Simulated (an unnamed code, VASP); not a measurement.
**Two plane-wave programs on Ni**

```
Ni
1.0
     3.51848    3.51848    3.51848
    -3.51848   -3.51848    3.51848
     3.51848   -3.51848   -3.51848
Ni
15
Direct
  0.24830 0.00170 0.75000
  0.00000 0.49830 0.50170
  0.24830 0.25000 0.50170
  0.50340 0.00170 0.50170
  0.50000 0.75000 0.75000
  0.75170 0.49830 0.75000
  0.00000 0.00170 0.99830
  0.00000 0.75000 0.25000
  0.24830 0.49830 0.24660
  0.50000 0.25000 0.25000
  0.75170 0.00170 0.25340
  0.75170 0.75340 0.50170
  0.24830 0.74660 0.99830
  0.49660 0.49830 0.99830
  0.75170 0.25000 0.99830
```

Change from the starting cell: Ni vacancy (site a), charge +0, atoms relaxed at the host's cell.

Alike in both runs: functional PBE; k mesh 5 × 5 × 5; occupations gaussian, width 0.1 eV; collinear spin.

The unnamed code relaxed the structure, and its values are those at the end. VASP's run is a single point on that final structure, the one shown.

```csv
,VASP,unnamed code
version,VASP 6.6.1,unnamed code
potentials or method,"VASP PAW PBE potentials, release 64 (Ni)","scalar-relativistic, plane waves, PAW"
plane-wave cutoff (eV),520,420
valence electrons in the cell,150,270
```

```csv
,VASP,unnamed code,unnamed code less VASP
gap on the k mesh at the Fermi level (eV),none,none,-
net moment per atom (μB),0.64,0.66,+0.024
size of the moment on the site where the two differ most (μB),0.64,0.70,+0.057
```

Site moments also hang on the region over which each program counts them. A gap of «none» marks a metal or a gap that the smearing closes. With one functional, cell and mesh, what is left measures potentials, basis and numerics. VASP's potentials hold 150 valence electrons a cell and the unnamed code's 270, so a difference there can come from the potentials and not from the codes.

Time and hardware:

|  | unnamed code | VASP |
| --- | --- | --- |
| wall time | 152 s | not given |
| run on | 4 threads | 1 MPI rank |
| processor | AMD EPYC (Zen 3) | AMD EPYC 7R13 (Zen 3) |
| GPUs | none | 1 NVIDIA H100 GPU |
| launch command | `dft run input.yaml --threads 4 --pin off --max-ram 8192MiB --backend cpu --events-out ev --progress --plain --runs-dir out` | `mpirun -np 1 vasp_std > vasp.out` |

Each run was timed once on a host shared with other jobs, which can slow it. The unnamed code's time covers its whole relaxation, of 3 steps. The unnamed code was a development build. These times show the scale of the cost.
